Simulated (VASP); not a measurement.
# SiS3 (P6_3/mmc) in VASP: notebook, part 2 of 3

VASP 6.6.1. Earlier steps stand in the parts before.

### Step 3. Single point, r2SCAN

This run uses another cell than the first one, of 19.79 Å³/atom.

Contents of POSCAR:

```
SiS3
1.0
    6.1065230611      0.0000000000      0.0000000000
   -3.0532615306      5.2884040997      0.0000000000
    0.0000000000      0.0000000000      4.9014269462
Si S
2 6
Direct
    0.3333333333      0.6666666667      0.2500000000
    0.6666666667      0.3333333333      0.7500000000
    0.8330000000      0.6660000000      0.2500000000
    0.1670000000      0.8330000000      0.7500000000
    0.3340000000      0.1670000000      0.2500000000
    0.1670000000      0.3340000000      0.7500000000
    0.8330000000      0.1670000000      0.2500000000
    0.6660000000      0.8330000000      0.7500000000
```

Contents of INCAR.step1:

```
ALGO = Normal ; EDIFF = 1E-4
ENCUT = 520 ; GGA = PE
ISMEAR = 0 ; LASPH = T
LCHARG = F ; LREAL = F
LWAVE = T ; NBANDS = 32
NELM = 60 ; PREC = Accurate
SIGMA = 0.1
```

Contents of INCAR.step2:

```
ALGO = Normal ; EDIFF = 1E-6
ENCUT = 520 ; ISIF = 2
ISMEAR = 0 ; ISTART = 1
LASPH = T ; LCHARG = F
LMIXTAU = T ; LREAL = F
LWAVE = F ; METAGGA = R2SCAN
NBANDS = 32 ; NELM = 60
PREC = Accurate ; SIGMA = 0.1
```

Contents of KPOINTS:

```
k-points
0
Gamma
  3 3 4
```

Potentials or basis: VASP PAW PBE potentials, release 64 (Si, S).

Run with:

```console
$ cat potpaw_PBE.64/Si/POTCAR potpaw_PBE.64/S/POTCAR > POTCAR
$ cp INCAR.step1 INCAR
$ mpirun -np 1 vasp_std > vasp.out
$ cp INCAR.step2 INCAR
$ mpirun -np 1 vasp_std > vasp.out
```

OUTCAR:

```text
EDIFF = 1E-6
   ENCUT = 520
   ISIF = 2
   ISMEAR = 0
   ISTART = 1
   LASPH = T
   LREAL = F
   METAGGA = R2SCAN
   NELM = 60
   PREC = Accurate

 ion  position               nearest neighbor table
   1  0.333  0.667  0.250-
   2  0.667  0.333  0.750-
   3  0.833  0.666  0.250-
   4  0.167  0.833  0.750-
   5  0.334  0.167  0.250-
   6  0.167  0.334  0.750-
   7  0.833  0.167  0.250-
   8  0.666  0.833  0.750-

  LATTYP: Found a hexagonal cell.
 ALAT       =     6.1065230611
 C/A-ratio  =     0.8026542923

  Lattice vectors:

 A1 = (   6.1065230611,   0.0000000000,   0.0000000000)
 A2 = (  -3.0532615306,   5.2884040997,   0.0000000000)
 A3 = (   0.0000000000,   0.0000000000,   4.9014269462)

Analysis of symmetry for initial positions (statically):
=====================================================================
 Subroutine PRICEL returns:
 Original cell was already a primitive cell.

 Routine SETGRP: Setting up the symmetry group for a
 hexagonal supercell.

 Subroutine GETGRP returns: Found 24 space group operations
 (whereof 12 operations were pure point group operations)
 out of a pool of 24 trial point group operations.

The static configuration has the point symmetry D_3d.
 The point group associated with its full space group is D_6h.

Analysis of symmetry for dynamics (positions and initial velocities):
=====================================================================
 Subroutine PRICEL returns:
 Original cell was already a primitive cell.

 Routine SETGRP: Setting up the symmetry group for a
 hexagonal supercell.

 Subroutine GETGRP returns: Found 24 space group operations
 (whereof 12 operations were pure point group operations)
 out of a pool of 24 trial point group operations.

The dynamic configuration has the point symmetry D_3d.
 The point group associated with its full space group is D_6h.

 Subroutine INISYM returns: Found 24 space group operations
 (whereof 12 operations are pure point group operations),
 and found     1 'primitive' translations

----------------------------------------------------------------------------------------

                                     Primitive cell

  volume of cell :     158.2855

  direct lattice vectors                    reciprocal lattice vectors
     6.106523061  0.000000000  0.000000000     0.163759310  0.094546481  0.000000000
    -3.053261531  5.288404100  0.000000000     0.000000000  0.189092963  0.000000000
     0.000000000  0.000000000  4.901426946     0.000000000  0.000000000  0.204022219

  length of vectors
     6.106523061  6.106523061  4.901426946     0.189092963  0.189092963  0.204022219

  position of ions in fractional coordinates (direct lattice)
     0.333333333  0.666666667  0.250000000
     0.666666667  0.333333333  0.750000000
     0.833000000  0.666000000  0.250000000
     0.167000000  0.833000000  0.750000000
     0.334000000  0.167000000  0.250000000
     0.167000000  0.334000000  0.750000000
[... 37 lines left out ...]

 Found      9 irreducible k-points:

 Following reciprocal coordinates:
            Coordinates               Weight
  0.000000  0.000000  0.000000      1.000000
  0.333333 -0.000000  0.000000      6.000000
  0.333333  0.333333  0.000000      2.000000
  0.000000  0.000000  0.250000      2.000000
  0.333333 -0.000000  0.250000     12.000000
  0.333333  0.333333  0.250000      4.000000
  0.000000  0.000000  0.500000      1.000000
  0.333333 -0.000000  0.500000      6.000000
  0.333333  0.333333  0.500000      2.000000
   k-points           NKPTS =      9   k-points in BZ     NKDIM =      9   number of bands    NBANDS=     32
   number of dos      NEDOS =    301   number of ions     NIONS =      8
   total plane-waves  NPLWV =  82944
   dimension x,y,z NGX =    48 NGY =   48 NGZ =   36
   dimension x,y,z NGXF=    96 NGYF=   96 NGZF=   72
   ions per type =               2   6
   NGX,Y,Z   is equivalent  to a cutoff of  13.07, 13.07, 12.21 a.u.
   NGXF,Y,Z  is equivalent  to a cutoff of  26.14, 26.14, 24.42 a.u.
 SYSTEM =  unknown system
   PREC   = accura    normal or accurate (medium, high low for compatibility)
   ISTART =      1    job   : 0-new  1-cont  2-samecut
   ICHARG =      0    charge: 1-file 2-atom 10-const
   ISPIN  =      1    spin polarized calculation?
   LNONCOLLINEAR =      F non collinear calculations
   LSORBIT =      F    spin-orbit coupling
   LASPH  =      T    aspherical Exc in radial PAW
   ENCUT  =  520.0 eV  38.22 Ry    6.18 a.u.  11.35 11.35  9.11*2*pi/ulx,y,z
   NELM   =     60;   NELMIN=  2; NELMDL=  0     # of ELM steps
   EDIFF  = 0.1E-05   stopping-criterion for ELM
   LREAL  =      F    real-space projection
   EDIFFG = 0.1E-04   stopping-criterion for IOM
   NSW    =      0    number of steps for IOM
   IBRION =     -1    ionic relax: 0-MD 1-quasi-New 2-CG
   NFREE  =      0    steps in history (QN), initial steepest desc. (CG)
   ISIF   =      2    stress and relaxation
   ISYM   =      2    0-nonsym 1-usesym 2-fastsym
   POTIM  = 0.5000    time-step for ionic-motion
   TEBEG  =    0.0;   TEEND  =   0.0 temperature during run
   PSTRESS=    0.0 pullay stress
   NELECT =      44.0000    total number of electrons
   NUPDOWN=      -1.0000    fix difference up-down
   EMIN   =  10.00;   EMAX   =-10.00  energy-range for DOS
   EFERMI =   0.00;   METHOD = LEGACY
   ISMEAR =     0;   SIGMA  =   0.10  broadening in eV -4-tet -1-fermi 0-gaus
   EFERMI_NEDOS =   21; number of points for ismear=-14 and -15
   IALGO  =     38    algorithm
   IMIX   =      4    mixing-type and parameters
     AMIX     =   0.40;   BMIX     =  1.00
     AMIX_MAG =   1.60;   BMIX_MAG =  1.00
  volume/ion in A,a.u.               =      19.79       133.52
  Fermi-wavevector in a.u.,A,eV,Ry     =   1.068428  2.019036 15.531578  1.141539
  Thomas-Fermi vector in A             =   2.204076
   LORBIT       =      0    0 simple, 1 ext, 2 COOP (PROOUT), +10 PAW based schemes
   METAGGA = R2SCAN    functional components
   LHFCALC =     F    Hartree Fock is set to
   AEXX    =    0.0000 exact exchange contribution
   IVDW    =     0    specifies the selected vdW correction
   LEPSILON=     F    determine dielectric tensor
   LRPA    =     F    only Hartree local field effects (RPA)
 non-spin polarized calculation
 Gauss-broadening in eV      SIGMA  =   0.10
  energy-cutoff  :      520.00
  volume of cell :      158.29
 maximum number of plane-waves:      4303
 NGX is ok and might be reduce to    48

 number of electron      44.0000001 magnetization

 Free energy of the ion-electron system (eV)
  ---------------------------------------------------
  ext. energy  EPLUGINS =         0.00000000
  ---------------------------------------------------
  free energy    TOTEN  =       -56.10085242 eV

  energy without entropy =      -56.05400291  energy(sigma->0) =      -56.07742767

 E-fermi :   4.9390     XC(G=0): -10.5748

 val. band max:        4.9192624945   @ k =   0.3333  -0.0000   0.5000
 cond. band min:       4.9487795733   @ k =   0.3333   0.3333   0.2500
 fundamental gap:      0.0295170788
 Fermi energy:         4.9389993702

 k-point     1 :       0.0000    0.0000    0.0000
  band No.  band energies     occupation
      1     -10.1876      2.00000
      2      -7.7336      2.00000
      3      -7.7336      2.00000
      4      -7.5900      2.00000
      5      -6.6305      2.00000
      6      -6.6305      2.00000
[... 304 lines left out ...]
     31       8.4093      0.00000
     32       8.4093      0.00000

------------------------ aborting loop because EDIFF is reached ----------------------------------------

  FORCE on cell =-STRESS in cart. coord.  units (eV):
  Direction    XX          YY          ZZ          XY          YZ          ZX
  --------------------------------------------------------------------------------------
  -------------------------------------------------------------------------------------
  Total      -10.4612281    -10.4612281     -8.1903979      0.0000000     -0.0000000      0.0000000
  in kB     -105.8893016   -105.8893016    -82.9037951      0.0000000     -0.0000000      0.0000000
  external PRESSURE =     -98.2274661 kB  Pullay stress =       0.0000000 kB

 VOLUME and BASIS-vectors are now :
 -----------------------------------------------------------------------------
  energy-cutoff  :      520.00
  volume of cell :      158.29
      direct lattice vectors                 reciprocal lattice vectors
     6.106523061  0.000000000  0.000000000     0.163759310  0.094546481  0.000000000
    -3.053261531  5.288404100  0.000000000     0.000000000  0.189092963  0.000000000
     0.000000000  0.000000000  4.901426946     0.000000000  0.000000000  0.204022219

 POSITION                                       TOTAL-FORCE (eV/Angst)
 -----------------------------------------------------------------------------------
     -0.00000      3.52560      1.22536        -0.000000      0.000000     -0.000000
      3.05326      1.76280      3.67607         0.000000      0.000000     -0.000000
      3.05326      3.52208      1.22536         0.000000     -0.618870     -0.000000
     -1.52358      4.40524      3.67607         0.535957     -0.309435     -0.000000
      1.52968      0.88316      1.22536         0.535957      0.309435      0.000000
     -0.00000      1.76633      3.67607        -0.000000      0.618870      0.000000
      4.57684      0.88316      1.22536        -0.535957      0.309435      0.000000
      1.52358      4.40524      3.67607        -0.535957     -0.309435      0.000000
 -----------------------------------------------------------------------------------
    total drift:                               -0.000000      0.000000      0.000000

  FREE ENERGIE OF THE ION-ELECTRON SYSTEM (eV)
  ---------------------------------------------------
  free  energy   TOTEN  =       -56.1008524200 eV

  energy  without entropy=      -56.0540029112  energy(sigma->0) =      -56.07742767
```

Run time: 1.8 min. Hardware: 1 thread of Intel Xeon 6975P-C (Granite Rapids), shared host; peak memory 0.3 GiB.

Results:

| Property | Result |
| --- | --- |
| Free energy | -56.1009 eV |
| Pressure | -9.8 GPa |
| Largest force | 0.619 eV/Å |
| Band gap on the k mesh | zero (bands 22 and 23 overlap by 1.43 eV) |

Forces in eV/Å, atoms in the order of the input:
```
Si   0.000  0.000  0.000
Si   0.000  0.000  0.000
S    0.000 -0.619  0.000
S    0.536 -0.309  0.000
S    0.536  0.309  0.000
S    0.000  0.619  0.000
S   -0.536  0.309  0.000
S   -0.536 -0.309  0.000
```

Levels at points of the mesh, in eV from the Fermi level:
| k point | band 20 | band 21 | band 22 | band 23 | band 24 | band 25 |
| --- | --- | --- | --- | --- | --- | --- |
| (0.00, 0.00, 0.00) | -0.84 | -0.84 | 0.12 | 0.12 | 1.18 | 1.18 |
| (0.00, 0.00, 0.50) | 0.02 | 0.02 | 0.02 | 0.80 | 0.80 | 0.80 |

Caveat: the k points lie up to 0.40 Å⁻¹ apart, too coarse for converged energies and pressures of a metal; the PAW data sets were made with another functional, which shifts forces and pressure a little.

[end of part 2 of 3]

The gap in the log of VASP goes by the Fermi energy; the results here count the filled bands.